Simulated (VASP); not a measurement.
# BiPt (P1) in VASP: single point with LDA

Aim: the single point of BiPt with LDA.

All numbers are computed with VASP 6.6.1; they aren't measurements. Logs are shortened: lines on timing, memory, paths and dates and some standing lists are left out, and cuts for length are marked.

### 1 The cell of the first run

The typed cell holds 4 atoms: a = 4.315 Å, b = 4.315 Å, c = 5.490 Å, α = 90.00°, β = 90.00°, γ = 120.00°.

### 2 Single point, LDA

Input file INCAR:

```
SYSTEM = BiPt
PREC = Accurate
ENCUT = 520
EDIFF = 1E-6
ISMEAR = -1
SIGMA = 0.08
LREAL = .FALSE.
LASPH = .TRUE.
NELM = 100
ALGO = Normal
ISIF = 2
LWAVE = .FALSE.
LCHARG = .TRUE.
GGA = CA
LELF = .TRUE.
LVHAR = .TRUE.
NBANDS = 33
```

Input file KPOINTS:

```
regular mesh
0
G
  5 5 4
  0 0 0
```

Input file POSCAR:

```
BiPt
1.0
    4.3150000000      0.0000000000      0.0000000000
   -2.1575000000      3.7368996173      0.0000000000
    0.0000000000      0.0000000000      5.4900000000
Bi Pt
2 2
Direct
    0.3222382367      0.6717812243      0.2621131148
    0.6899551517      0.3545888666      0.7424291439
   -0.0153306108      0.0023556961      0.0049602914
   -0.0049526104     -0.0131154179      0.5045752277
```

Potentials or basis: VASP PAW LDA potentials, release 64 (Bi_d, Pt).

On the command line:

```sh
cat potpaw_LDA.64/Bi_d/POTCAR potpaw_LDA.64/Pt/POTCAR > POTCAR
mpirun -np 1 vasp_std > vasp.out
```

OUTCAR:

```text
SYSTEM = BiPt
   PREC = Accurate
   ENCUT = 520
   EDIFF = 1E-6
   ISMEAR = -1
   LREAL = .FALSE.
   LASPH = .TRUE.
   NELM = 100
   ISIF = 2
   GGA = CA

 ion  position               nearest neighbor table
   1  0.322  0.672  0.262-   4 2.74   4 2.85   3 2.85   3 2.87   3 2.87   4 2.89   2 3.54   2 3.67
                             2 3.68   2 3.70   2 3.83   2 3.83
   2  0.690  0.355  0.742-   4 2.70   3 2.82   3 2.82   4 2.84   4 2.91   3 3.00   1 3.54   1 3.67
                             1 3.68   1 3.70   1 3.83   1 3.83
   3  0.985  0.002  0.005-   4 2.74   4 2.75   2 2.82   2 2.82   1 2.85   1 2.87   1 2.87   2 3.00

   4  0.995  0.987  0.505-   2 2.70   3 2.74   1 2.74   3 2.75   2 2.84   1 2.85   1 2.89   2 2.91

  LATTYP: Found a hexagonal cell.
 ALAT       =     4.3150000000
 C/A-ratio  =     1.2723059096

  Lattice vectors:

 A1 = (   4.3150000000,   0.0000000000,   0.0000000000)
 A2 = (  -2.1575000000,   3.7368996173,   0.0000000000)
 A3 = (   0.0000000000,   0.0000000000,   5.4900000000)

Analysis of symmetry for initial positions (statically):
=====================================================================
 Subroutine PRICEL returns:
 Original cell was already a primitive cell.

 Routine SETGRP: Setting up the symmetry group for a
 hexagonal supercell.

 Subroutine GETGRP returns: Found  1 space group operations
 (whereof  1 operations were pure point group operations)
 out of a pool of 24 trial point group operations.

The static configuration has the point symmetry C_1 .

Analysis of symmetry for dynamics (positions and initial velocities):
=====================================================================
 Subroutine PRICEL returns:
 Original cell was already a primitive cell.

 Routine SETGRP: Setting up the symmetry group for a
 hexagonal supercell.

 Subroutine GETGRP returns: Found  1 space group operations
 (whereof  1 operations were pure point group operations)
 out of a pool of 24 trial point group operations.

The dynamic configuration has the point symmetry C_1 .

 Subroutine INISYM returns: Found  1 space group operations
 (whereof  1 operations are pure point group operations),
 and found     1 'primitive' translations

----------------------------------------------------------------------------------------

                                     Primitive cell

  volume of cell :      88.5247

  direct lattice vectors                    reciprocal lattice vectors
     4.315000000  0.000000000  0.000000000     0.231749710  0.133800758  0.000000000
    -2.157500000  3.736899617  0.000000000     0.000000000  0.267601515  0.000000000
     0.000000000  0.000000000  5.490000000     0.000000000  0.000000000  0.182149362

  length of vectors
     4.315000000  4.315000000  5.490000000     0.267601515  0.267601515  0.182149362

  position of ions in fractional coordinates (direct lattice)
     0.322238237  0.671781224  0.262113115
     0.689955152  0.354588867  0.742429144
     0.984669389  0.002355696  0.004960291
     0.995047390  0.986884582  0.504575228

  ion indices of the primitive-cell ions
   primitive index   ion index
                 1           1
                 2           2
                 3           3
                 4           4

----------------------------------------------------------------------------------------

 KPOINTS: regular mesh

Automatic generation of k-mesh.
 Grid dimensions read from file:
 generate k-points for:    5    5    4

 Generating k-lattice:

  Cartesian coordinates                     Fractional coordinates (reciprocal lattice)
     0.046349942  0.026760152  0.000000000     0.200000000  0.000000000  0.000000000
     0.000000000  0.053520303  0.000000000     0.000000000  0.200000000  0.000000000
     0.000000000  0.000000000  0.045537341     0.000000000  0.000000000  0.250000000

  Length of vectors
     0.053520303  0.053520303  0.045537341

  Shift w.r.t. Gamma in fractional coordinates (k-lattice)
     0.000000000  0.000000000  0.000000000

 Subroutine IBZKPT returns following result:
 ===========================================

 Found     51 irreducible k-points:

 Following reciprocal coordinates:
            Coordinates               Weight
  0.000000  0.000000  0.000000      1.000000
  0.200000 -0.000000  0.000000      2.000000
  0.000000  0.200000  0.000000      2.000000
 -0.200000  0.200000  0.000000      2.000000
  0.400000 -0.000000  0.000000      2.000000
  0.000000  0.400000  0.000000      2.000000
[... 16 lines left out ...]
 -0.400000  0.400000  0.250000      2.000000
 -0.400000  0.000000  0.250000      2.000000
 [... further k-points ...]
   k-points           NKPTS =     51   k-points in BZ     NKDIM =     51   number of bands    NBANDS=     33
   number of dos      NEDOS =    301   number of ions     NIONS =      4
   total plane-waves  NPLWV =  43008
   dimension x,y,z NGX =    32 NGY =   32 NGZ =   42
   dimension x,y,z NGXF=    64 NGYF=   64 NGZF=   84
   ions per type =               2   2
   NGX,Y,Z   is equivalent  to a cutoff of  12.33, 12.33, 12.72 a.u.
   NGXF,Y,Z  is equivalent  to a cutoff of  24.66, 24.66, 25.44 a.u.
 SYSTEM =  BiPt
   PREC   = accura    normal or accurate (medium, high low for compatibility)
   ISTART =      0    job   : 0-new  1-cont  2-samecut
   ICHARG =      2    charge: 1-file 2-atom 10-const
   ISPIN  =      1    spin polarized calculation?
   LNONCOLLINEAR =      F non collinear calculations
   LSORBIT =      F    spin-orbit coupling
   LASPH  =      T    aspherical Exc in radial PAW
   ENCUT  =  520.0 eV  38.22 Ry    6.18 a.u.   8.02  8.02 10.21*2*pi/ulx,y,z
   NELM   =    100;   NELMIN=  2; NELMDL= -5     # of ELM steps
   EDIFF  = 0.1E-05   stopping-criterion for ELM
   LREAL  =      F    real-space projection
   EDIFFG = 0.1E-04   stopping-criterion for IOM
   NSW    =      0    number of steps for IOM
   IBRION =     -1    ionic relax: 0-MD 1-quasi-New 2-CG
   NFREE  =      0    steps in history (QN), initial steepest desc. (CG)
   ISIF   =      2    stress and relaxation
   ISYM   =      2    0-nonsym 1-usesym 2-fastsym
   POTIM  = 0.5000    time-step for ionic-motion
   TEBEG  =    0.0;   TEEND  =   0.0 temperature during run
   PSTRESS=    0.0 pullay stress
   NELECT =      50.0000    total number of electrons
   NUPDOWN=      -1.0000    fix difference up-down
   EMIN   =  10.00;   EMAX   =-10.00  energy-range for DOS
   EFERMI =   0.00;   METHOD = LEGACY
   ISMEAR =    -1;   SIGMA  =   0.08  broadening in eV -4-tet -1-fermi 0-gaus
   EFERMI_NEDOS =   21; number of points for ismear=-14 and -15
   IALGO  =     38    algorithm
   IMIX   =      4    mixing-type and parameters
     AMIX     =   0.40;   BMIX     =  1.00
     AMIX_MAG =   1.60;   BMIX_MAG =  1.00
  volume/ion in A,a.u.               =      22.13       149.35
  Fermi-wavevector in a.u.,A,eV,Ry     =   1.353246  2.557263 24.915993  1.831274
  Thomas-Fermi vector in A             =   2.480517
   LORBIT       =      0    0 simple, 1 ext, 2 COOP (PROOUT), +10 PAW based schemes
   GGA     = CA    functional components
   LHFCALC =     F    Hartree Fock is set to
   AEXX    =    0.0000 exact exchange contribution
   IVDW    =     0    specifies the selected vdW correction
   LEPSILON=     F    determine dielectric tensor
   LRPA    =     F    only Hartree local field effects (RPA)
 non-spin polarized calculation
  energy-cutoff  :      520.00
  volume of cell :       88.52
 maximum number of plane-waves:      2400
   NGX = 17   NGY = 17   NGZ = 21

 number of electron      50.0000000 magnetization

 Free energy of the ion-electron system (eV)
  ---------------------------------------------------
  ext. energy  EPLUGINS =         0.00000000
  ---------------------------------------------------
  free energy    TOTEN  =       -25.14166201 eV

  energy without entropy =      -25.10550384  energy(sigma->0) =      -25.12358292

 E-fermi :   9.2274     XC(G=0): -11.7181

 val. band max:        9.2226999614   @ k =  -0.4000  -0.2000   0.2500
 cond. band min:       9.2311940610   @ k =   0.4000   0.4000   0.2500
 fundamental gap:      0.0084940997
 Fermi energy:         9.2273833876

 k-point     1 :       0.0000    0.0000    0.0000
  band No.  band energies     occupation
      1     -13.6867      2.00000
      2     -13.6642      2.00000
      3     -13.6350      2.00000
      4     -13.6307      2.00000
      5     -13.6264      2.00000
      6     -13.6207      2.00000
[... 25 lines left out ...]
     32      15.3601      0.00000
     33      16.9985      0.00000

 k-point     2 :       0.2000   -0.0000    0.0000
  band No.  band energies     occupation
      1     -13.6780      2.00000
      2     -13.6640      2.00000
      3     -13.6377      2.00000
      4     -13.6325      2.00000
      5     -13.6258      2.00000
      6     -13.6154      2.00000
[... 25 lines left out ...]
     32      16.0026      0.00000
     33      16.1802      0.00000

 k-point     3 :       0.0000    0.2000    0.0000
  band No.  band energies     occupation
      1     -13.6825      2.00000
      2     -13.6570      2.00000
      3     -13.6450      2.00000
      4     -13.6282      2.00000
      5     -13.6208      2.00000
      6     -13.6176      2.00000
[... 25 lines left out ...]
     32      15.9981      0.00000
     33      16.1788      0.00000

 k-point     4 :      -0.2000    0.2000    0.0000
  band No.  band energies     occupation
      1     -13.6829      2.00000
      2     -13.6567      2.00000
      3     -13.6436      2.00000
      4     -13.6293      2.00000
      5     -13.6234      2.00000
      6     -13.6152      2.00000
[... 673 lines left out ...]
     32      17.2868      0.00000
     33      17.7262      0.00000

 k-point    23 :      -0.4000    0.4000    0.2500
  band No.  band energies     occupation
      1     -13.6710      2.00000
      2     -13.6635      2.00000
      3     -13.6453      2.00000
      4     -13.6275      2.00000
      5     -13.6208      2.00000
      6     -13.6063      2.00000
[... 25 lines left out ...]
     32      17.2447      0.00000
     33      17.8552      0.00000

 k-point    24 :      -0.4000    0.0000    0.2500
  band No.  band energies     occupation
      1     -13.6718      2.00000
      2     -13.6574      2.00000
      3     -13.6428      2.00000
      4     -13.6273      2.00000
      5     -13.6221      2.00000
      6     -13.6095      2.00000
[... 25 lines left out ...]
     32      17.4349      0.00000
     33      17.6981      0.00000

 [... further k-points ...]

------------------------ aborting loop because EDIFF is reached ----------------------------------------

  FORCE on cell =-STRESS in cart. coord.  units (eV):
  Direction    XX          YY          ZZ          XY          YZ          ZX
  --------------------------------------------------------------------------------------
  -------------------------------------------------------------------------------------
  Total        0.3251026      1.0732204      0.4316768     -0.5606626     -0.2872559     -0.2657859
  in kB        5.8839162     19.4238332      7.8127646    -10.1472324     -5.1989425     -4.8103646
  external PRESSURE =      11.0401713 kB  Pullay stress =       0.0000000 kB

 VOLUME and BASIS-vectors are now :
 -----------------------------------------------------------------------------
  energy-cutoff  :      520.00
  volume of cell :       88.52
      direct lattice vectors                 reciprocal lattice vectors
     4.315000000  0.000000000  0.000000000     0.231749710  0.133800758  0.000000000
    -2.157500000  3.736899617  0.000000000     0.000000000  0.267601515  0.000000000
     0.000000000  0.000000000  5.490000000     0.000000000  0.000000000  0.182149362

 POSITION                                       TOTAL-FORCE (eV/Angst)
 -----------------------------------------------------------------------------------
     -0.05891      2.51038      1.43900         0.350932     -0.190686     -0.561584
      2.21213      1.32506      4.07594        -0.510594     -0.745764      0.626732
      4.24377      0.00880      0.02723         0.241088      0.208886      0.004121
      2.16443      3.68789      2.77012        -0.081426      0.727563     -0.069269
 -----------------------------------------------------------------------------------
    total drift:                               -0.000198     -0.000032      0.000189

  FREE ENERGIE OF THE ION-ELECTRON SYSTEM (eV)
  ---------------------------------------------------
  free  energy   TOTEN  =       -25.1416620056 eV

  energy  without entropy=      -25.1055038396  energy(sigma->0) =      -25.12358292
```

Run time: 84 s. Hardware: 1 thread of Intel Xeon Platinum 8375C at 2.90GHz (Ice Lake), shared host; peak memory 0.25 GiB.

What came out:

| Property | Result |
| --- | --- |
| Free energy | -25.1417 eV |
| Pressure | 1.1 GPa |
| Largest force | 1.100 eV/Å |
| Band gap on the k mesh | zero (bands 25 and 26 overlap by 3.34 eV) |

Forces in eV/Å, atoms in the order of the input:
```
Bi   0.351 -0.191 -0.562
Bi  -0.511 -0.746  0.627
Pt   0.241  0.209  0.004
Pt  -0.081  0.728 -0.069
```

Stress tensor (GPa, compression positive):
```
 0.59 -1.01 -0.48
-1.01  1.94 -0.52
-0.48 -0.52  0.78
```

Caveat: spin-orbit coupling is left out, which moves the levels of the heavy elements; forces of over 1 eV/Å act on the atoms, so gaps and moduli don't describe the material at rest.
